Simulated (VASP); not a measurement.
# ZrSi3O8 (Cmmm) in VASP: further runs, part 2 of 2

VASP 6.6.1. Earlier steps stand in the parts before.

## 3. Single point, PBE

This run uses another cell than the first one, of 10.48 Å³/atom.

File INCAR:

```
PREC = Accurate
ENCUT = 520
EDIFF = 1E-6
ISMEAR = 0
SIGMA = 0.1
LREAL = F
LASPH = T
NELM = 60
ALGO = Normal
ISIF = 2
LWAVE = F
LCHARG = F
GGA = PE
NBANDS = 48
```

File KPOINTS:

```
regular mesh
0
Gamma
  4 4 6
```

File POSCAR:

```
ZrSi3O8
1.0
    2.7663285502     -5.0400828492      0.0000000000
    2.7663285502      5.0400828492      0.0000000000
    0.0000000000      0.0000000000      4.5090130105
Zr Si O
1 3 8
Direct
    0.5000000000      0.5000000000      0.5000000000
    0.0000000000      0.5000000000      0.0000000000
    0.0000000000      0.0000000000      0.5000000000
    0.5000000000      0.0000000000      0.0000000000
    0.9082993350      0.6639995196      0.5000000000
    0.8559377977      0.1440622023      0.0000000000
    0.3680553269      0.6319446731      0.0000000000
    0.3360004804      0.0917006650      0.5000000000
    0.6639995196      0.9082993350      0.5000000000
    0.6319446731      0.3680553269      0.0000000000
    0.1440622023      0.8559377977      0.0000000000
    0.0917006650      0.3360004804      0.5000000000
```

Potentials or basis: VASP PAW PBE potentials, release 64 (Zr_sv, Si, O).

Run with:

```sh
> cat potpaw_PBE.64/Zr_sv/POTCAR potpaw_PBE.64/Si/POTCAR potpaw_PBE.64/O/POTCAR > POTCAR
> mpirun -np 1 vasp_std > vasp.out
```

OUTCAR:

```text
PREC = Accurate
   ENCUT = 520
   EDIFF = 1E-6
   ISMEAR = 0
   LREAL = F
   LASPH = T
   NELM = 60
   ISIF = 2
   GGA = PE

 ion  position               nearest neighbor table
   1  0.500  0.500  0.500-   5 2.01   8 2.01   9 2.01  12 2.01  10 2.62   7 2.62   7 2.62  10 2.62
                             3 2.77   3 2.77
   2  0.000  0.500  0.000-   6 1.75  11 1.75  10 1.82   7 1.82   4 2.77   4 2.77
   3  0.000  0.000  0.500-   5 1.71   8 1.71   9 1.71  12 1.71   1 2.77   1 2.77
[... 1458 lines left out ...]

 VOLUME and BASIS-vectors are now :
 -----------------------------------------------------------------------------
  energy-cutoff  :      520.00
  volume of cell :      125.73
      direct lattice vectors                 reciprocal lattice vectors
     2.766328550 -5.040082849  0.000000000     0.180744981 -0.099204718  0.000000000
     2.766328550  5.040082849  0.000000000     0.180744981  0.099204718  0.000000000
     0.000000000  0.000000000  4.509013011     0.000000000  0.000000000  0.221778025

 POSITION                                       TOTAL-FORCE (eV/Angst)
 -----------------------------------------------------------------------------------
      2.76633      0.00000      2.25451        -0.000000      0.000000     -0.000000
      1.38316      2.52004      0.00000        -0.000000      0.000000     -0.000000
      0.00000      0.00000      2.25451        -0.000000      0.000000     -0.000000
      1.38316     -2.52004      0.00000        -0.000000      0.000000     -0.000000
      4.34950     -1.23129      2.25451        -0.014367     -0.077519      0.000000
      2.76633     -3.58791      0.00000        -0.000000     -0.037760     -0.000000
      2.76633      1.33002      0.00000        -0.000000     -0.036235     -0.000000
      1.18316     -1.23129      2.25451         0.014367     -0.077519     -0.000000
      4.34950      1.23129      2.25451        -0.014367      0.077519      0.000000
      2.76633     -1.33002      0.00000        -0.000000      0.036235     -0.000000
      2.76633      3.58791      0.00000        -0.000000      0.037760      0.000000
      1.18316      1.23129      2.25451         0.014367      0.077519     -0.000000
 -----------------------------------------------------------------------------------
    total drift:                               -0.000000     -0.000000     -0.000000

  FREE ENERGIE OF THE ION-ELECTRON SYSTEM (eV)
  ---------------------------------------------------
  free  energy   TOTEN  =       -89.0215750291 eV

  energy  without entropy=      -89.0215750291  energy(sigma->0) =      -89.02157503
```

OSZICAR:

```text
N       E                     dE             d eps       ncg     rms          rms(c)
DAV:   1     0.478413516058E+03    0.47841E+03   -0.39714E+04  2696   0.146E+03
DAV:   2    -0.688968397452E+02   -0.54731E+03   -0.52751E+03  3304   0.351E+02
DAV:   3    -0.103422979363E+03   -0.34526E+02   -0.34244E+02  3704   0.868E+01
DAV:   4    -0.104449825985E+03   -0.10268E+01   -0.10239E+01  3800   0.122E+01
DAV:   5    -0.104478761032E+03   -0.28935E-01   -0.28934E-01  3576   0.153E+00    0.354E+01
DAV:   6    -0.891442626629E+02    0.15334E+02   -0.59322E+01  2864   0.387E+01    0.142E+01
DAV:   7    -0.890925185134E+02    0.51744E-01   -0.28017E+00  3544   0.798E+00    0.795E+00
DAV:   8    -0.890178957676E+02    0.74623E-01   -0.30624E-01  3184   0.317E+00    0.165E+00
DAV:   9    -0.890193772101E+02   -0.14814E-02   -0.44642E-02  3680   0.111E+00    0.530E-01
DAV:  10    -0.890208729684E+02   -0.14958E-02   -0.61855E-03  3136   0.469E-01    0.253E-01
DAV:  11    -0.890214389569E+02   -0.56599E-03   -0.85026E-04  3368   0.167E-01    0.947E-02
DAV:  12    -0.890215358368E+02   -0.96880E-04   -0.99613E-05  3392   0.541E-02    0.394E-02
DAV:  13    -0.890215710159E+02   -0.35179E-04   -0.43876E-05  3128   0.347E-02    0.675E-03
DAV:  14    -0.890215746045E+02   -0.35886E-05   -0.54617E-06  3064   0.150E-02    0.570E-03
DAV:  15    -0.890215750291E+02   -0.42464E-06   -0.94100E-07  2224   0.561E-03
   1 F= -.89021575E+02 E0= -.89021575E+02  d E =-.331088E-18
```

stdout:

```text
POSCAR found type information on POSCAR ZrSiO
 POSCAR found :  3 types and      12 ions
 scaLAPACK will be used
 LDA part: xc-table for (Slater+PW92), standard interpolation
 POSCAR, INCAR and KPOINTS ok, starting setup
 FFT: planning ... GRIDC
 FFT: planning ... GRID_SOFT
 FFT: planning ... GRID
 WAVECAR not read
 entering main loop
```

Run time: 3.8 min. Hardware: 1 thread of Intel Xeon Platinum 8488C (Sapphire Rapids), shared host; peak memory 0.35 GiB.

What came out:

```
Free energy            : -89.0216 eV
Pressure               : 0.5 GPa
Largest force          : 0.079 eV/Å
Band gap on the k mesh : 1.66 eV
```

Forces on the atoms (eV/Å):
```
Zr   0.000  0.000  0.000
Si   0.000  0.000  0.000
Si   0.000  0.000  0.000
Si   0.000  0.000  0.000
O   -0.014 -0.078  0.000
O    0.000 -0.038  0.000
O    0.000 -0.036  0.000
O    0.014 -0.078  0.000
O   -0.014  0.078  0.000
O    0.000  0.036  0.000
O    0.000  0.038  0.000
O    0.014  0.078  0.000
```

A k mesh can miss the band edges.

## 4. Single point, PBE

This run uses another cell than the first one, of 10.50 Å³/atom.

File INCAR:

```
SYSTEM = ZrSi3O8
  ALGO = Normal
  EDIFF = 1E-6
  ENCUT = 520
  GGA = PE
  ISIF = 2
  ISMEAR = 0
  LASPH = .True.
  LCHARG = .True.
  LELF = .True.
  LREAL = .False.
  LVHAR = .True.
  LWAVE = .False.
  NBANDS = 48
  NELM = 100
  PREC = Accurate
  SIGMA = 0.02
```

File KPOINTS:

```
k-points
0
Gamma
  6 6 6
  0 0 0
```

File POSCAR:

```
ZrSi3O8
1.0
    2.7649495523     -5.0439403207      0.0000000000
    2.7649495523      5.0439403207      0.0000000000
    0.0000000000      0.0000000000      4.5194485825
Zr Si O
1 3 8
Direct
    0.5000000000      0.5000000000      0.5000000000
    0.0000000000      0.5000000000      0.0000000000
    0.0000000000      0.0000000000      0.5000000000
    0.5000000000      0.0000000000      0.0000000000
    0.9082314215      0.6640129251      0.5000000000
    0.8558583581      0.1441416419      0.0000000000
    0.3679935296      0.6320064704      0.0000000000
    0.3359870749      0.0917685785      0.5000000000
    0.6640129251      0.9082314215      0.5000000000
    0.6320064704      0.3679935296      0.0000000000
    0.1441416419      0.8558583581      0.0000000000
    0.0917685785      0.3359870749      0.5000000000
```

Potentials or basis: VASP PAW PBE potentials, release 64 (Zr_sv, Si, O).

Run with:

```sh
> cat potpaw_PBE.64/Zr_sv/POTCAR potpaw_PBE.64/Si/POTCAR potpaw_PBE.64/O/POTCAR > POTCAR
> mpirun -np 1 vasp_std > vasp.out
```

OUTCAR:

```text
SYSTEM = ZrSi3O8
   EDIFF = 1E-6
   ENCUT = 520
   GGA = PE
   ISIF = 2
   ISMEAR = 0
   LASPH = .True.
   LREAL = .False.
   NELM = 100
   PREC = Accurate

 ion  position               nearest neighbor table
   1  0.500  0.500  0.500-   5 2.01   8 2.01   9 2.01  12 2.01  10 2.62   7 2.62   7 2.62  10 2.62
                             3 2.76   3 2.76
   2  0.000  0.500  0.000-   6 1.75  11 1.75  10 1.82   7 1.82   4 2.76   4 2.76
   3  0.000  0.000  0.500-   5 1.71   8 1.71   9 1.71  12 1.71   1 2.76   1 2.76
   4  0.500  0.000  0.000-   6 1.75  11 1.75  10 1.82   7 1.82   2 2.76   2 2.76
   5  0.908  0.664  0.500-   3 1.71   1 2.01
   6  0.856  0.144  0.000-   2 1.75   4 1.75
   7  0.368  0.632  0.000-   2 1.82   4 1.82   1 2.62   1 2.62
[... 1457 lines left out ...]
  energy-cutoff  :      520.00
  volume of cell :      126.06
      direct lattice vectors                 reciprocal lattice vectors
     2.764949552 -5.043940321  0.000000000     0.180835126 -0.099128849  0.000000000
     2.764949552  5.043940321  0.000000000     0.180835126  0.099128849  0.000000000
     0.000000000  0.000000000  4.519448582     0.000000000  0.000000000  0.221265931

 POSITION                                       TOTAL-FORCE (eV/Angst)
 -----------------------------------------------------------------------------------
      2.76495      0.00000      2.25972         0.000000      0.000000      0.000000
      1.38247      2.52197      0.00000         0.000000      0.000000      0.000000
      0.00000      0.00000      2.25972         0.000000      0.000000      0.000000
      1.38247     -2.52197      0.00000        -0.000000      0.000000      0.000000
      4.34718     -1.23182      2.25972        -0.007872     -0.068974     -0.000000
      2.76495     -3.58986      0.00000         0.000000     -0.042428     -0.000000
      2.76495      1.33167      0.00000         0.000000     -0.032225      0.000000
      1.18272     -1.23182      2.25972         0.007872     -0.068974      0.000000
      4.34718      1.23182      2.25972        -0.007872      0.068974     -0.000000
      2.76495     -1.33167      0.00000         0.000000      0.032225      0.000000
      2.76495      3.58986      0.00000         0.000000      0.042428      0.000000
      1.18272      1.23182      2.25972         0.007872      0.068974      0.000000
 -----------------------------------------------------------------------------------
    total drift:                                0.000000     -0.000000      0.000000

  FREE ENERGIE OF THE ION-ELECTRON SYSTEM (eV)
  ---------------------------------------------------
  free  energy   TOTEN  =       -89.0214903814 eV

  energy  without entropy=      -89.0214903814  energy(sigma->0) =      -89.02149038
```

Run time: 6.8 min. Hardware: 1 thread of Intel Xeon Platinum 8488C (Sapphire Rapids), shared host; peak memory 0.43 GiB.

Results:

```
Free energy            : -89.0215 eV
Pressure               : 0.4 GPa
Largest force          : 0.069 eV/Å
Band gap on the k mesh : 1.67 eV
```

Forces in eV/Å, atoms in the order of the input:
```
Zr   0.000  0.000  0.000
Si   0.000  0.000  0.000
Si   0.000  0.000  0.000
Si   0.000  0.000  0.000
O   -0.008 -0.069  0.000
O    0.000 -0.042  0.000
O    0.000 -0.032  0.000
O    0.008 -0.069  0.000
O   -0.008  0.069  0.000
O    0.000  0.032  0.000
O    0.000  0.042  0.000
O    0.008  0.069  0.000
```

Levels at points of the mesh, in eV from the valence-band top:
| k point | band 34 | band 35 | band 36 | band 37 | band 38 | band 39 |
| --- | --- | --- | --- | --- | --- | --- |
| (0.00, 0.00, 0.00) | -0.66 | -0.25 | 0.00 | 1.67 | 3.68 | 3.69 |
| (0.50, 0.00, 0.00) | -0.83 | -0.33 | -0.18 | 3.64 | 4.13 | 4.34 |
| (0.50, 0.50, 0.00) | -0.44 | -0.42 | -0.23 | 3.06 | 3.38 | 3.61 |
| (0.00, 0.00, 0.50) | -1.10 | -0.50 | -0.33 | 3.12 | 3.64 | 4.20 |
| (0.50, 0.00, 0.50) | -1.42 | -1.29 | -0.24 | 3.51 | 4.39 | 4.54 |
| (0.50, 0.50, 0.50) | -0.96 | -0.88 | -0.30 | 3.12 | 3.31 | 3.62 |

A k mesh can miss the band edges.

## 5. The runs side by side

| cell | k mesh | smearing | gap on the mesh (eV) | pressure (GPa) | largest force (eV/Å) |
| --- | --- | --- | --- | --- | --- |
| a = 6.283, b = 6.283, c = 3.627 Å, angles 90.0, 90.0, 109.5°, 12 atoms, atomic positions A | 4 × 4 × 6 | gaussian 0.1 eV | none | -30.7 | 1.48 |
| a = 5.749, b = 5.749, c = 4.509 Å, angles 90.0, 90.0, 122.5°, 12 atoms, atomic positions B | 4 × 4 × 6 | gaussian 0.1 eV | 1.66 | 0.5 | 0.08 |
| a = 5.752, b = 5.752, c = 4.519 Å, angles 90.0, 90.0, 122.5°, 12 atoms, atomic positions C | 6 × 6 × 6 | gaussian 0.02 eV | 1.67 | 0.4 | 0.07 |

Alike in all rows: task single point; level PBE; potentials or basis VASP PAW PBE potentials, release 64 (Zr_sv, Si, O); no spin polarisation; cutoff (eV) 520.

Caveats: the cell stands under tension (at least some runs); forces of over 1 eV/Å act on the atoms, so gaps and moduli don't describe the material at rest (at least some runs).

Absolute energies hang on the potentials; compare differences alone.
